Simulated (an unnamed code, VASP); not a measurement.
# MnO: VASP beside the unnamed code

Contents of INCAR:

```
PREC     = Accurate       # precision mode
ENCUT    = 520            # plane-wave cutoff, eV
EDIFF    = 1E-6           # SCF threshold, eV
ISMEAR   = 0              # smearing method
SIGMA    = 0.15           # smearing width, eV
LREAL    = False          # projectors in reciprocal space
LASPH    = True           # aspherical terms in the spheres
NELM     = 150            # most SCF steps
ALGO     = Normal         # electronic algorithm
ISIF     = 2              # what is computed and relaxed
LWAVE    = False          # write WAVECAR
LCHARG   = False          # write CHGCAR
ISPIN    = 2              # spin polarisation
MAGMOM   = 4.41 0.25      # initial moments
LORBIT   = 11             # projections on sites
LMAXMIX  = 4              # l up to which the mixer works
GGA      = PS             # functional
NBANDS   = 20             # bands
```

Contents of KPOINTS:

```
regular mesh
0
Gamma
  20 20 20
```

The input POSCAR:

```
MnO
1.0
   -0.9331815243      1.8663630486      1.8663630486
    1.8663630486     -0.9331815243      1.8663630486
    1.8663630486      1.8663630486     -0.9331815243
Mn O
1 1
Direct
    0.0000000000      0.0000000000      0.0000000000
    0.5000000000      0.5000000000      0.5000000000
```

Input for the unnamed code:

```yaml
crystal:
  lattice:
    - [-0.9331815243, 1.8663630486, 1.8663630486]
    - [1.8663630486, -0.9331815243, 1.8663630486]
    - [1.8663630486, 1.8663630486, -0.9331815243]
  atoms:
    - { symbol: Mn, position: [0.0, 0.0, 0.0], spin: 4.41 }
    - { symbol: O, position: [0.5, 0.5, 0.5], spin: 0.25 }
basis:
  ecutwfc: 420
kpoints:
  mp_grid: { grid: [20, 20, 20] }
hamiltonian:
  xc: pbesol
scf:
  occupations: { method: gaussian, width: 0.15 }
output:
  forces: true
  stress: true
  eigenvalues: true
  populations: true
magnetization:
  spin_polarized: true
```

Alike in both runs: task single point; functional PBEsol; k mesh 20 × 20 × 20; occupations gaussian, width 0.15 eV; collinear spin.

|  | VASP | unnamed code |
| --- | --- | --- |
| version | VASP 6.6.1 | unnamed code |
| potentials or method | VASP PAW PBE potentials, release 64 (Mn_pv, O) | scalar-relativistic, plane waves, PAW |
| plane-wave cutoff (eV) | 520 | 420 |
| valence electrons in the cell | 19 | 21 |

|  | VASP | unnamed code | unnamed code less VASP |
| --- | --- | --- | --- |
| gap on the k mesh at the Fermi level (eV) | none | none | - |
| pressure (GPa) | -11.1 | -11.1 | -0.05 |
| net moment per atom (μB) | 2.47 | 2.47 | 0.000 |
| size of the moment on the site where the two differ most (μB) | 4.43 | 4.27 | -0.155 |

VASP's potentials were made for PBE, not for PBEsol. Site moments also hang on the region over which each program counts them. A gap of «none» marks a metal or a gap that the smearing closes. With one functional, cell and mesh, what is left measures potentials, basis and numerics. VASP's potentials hold 19 valence electrons a cell and the unnamed code's 21, so a difference there can come from the potentials and not from the codes.

Run times:

- unnamed code: 20 s of wall time on 1 thread of an Arm Neoverse V1, started by `dft run input.yaml --threads 1 --pin off --max-ram 2560MiB --backend cpu --events-out ev --progress --plain --runs-dir out`.

Each time is that of a single run on a host shared with other jobs, which can slow it. A run may also have computed things that aren't shown. The unnamed code was a development build. These times show the scale of the cost.
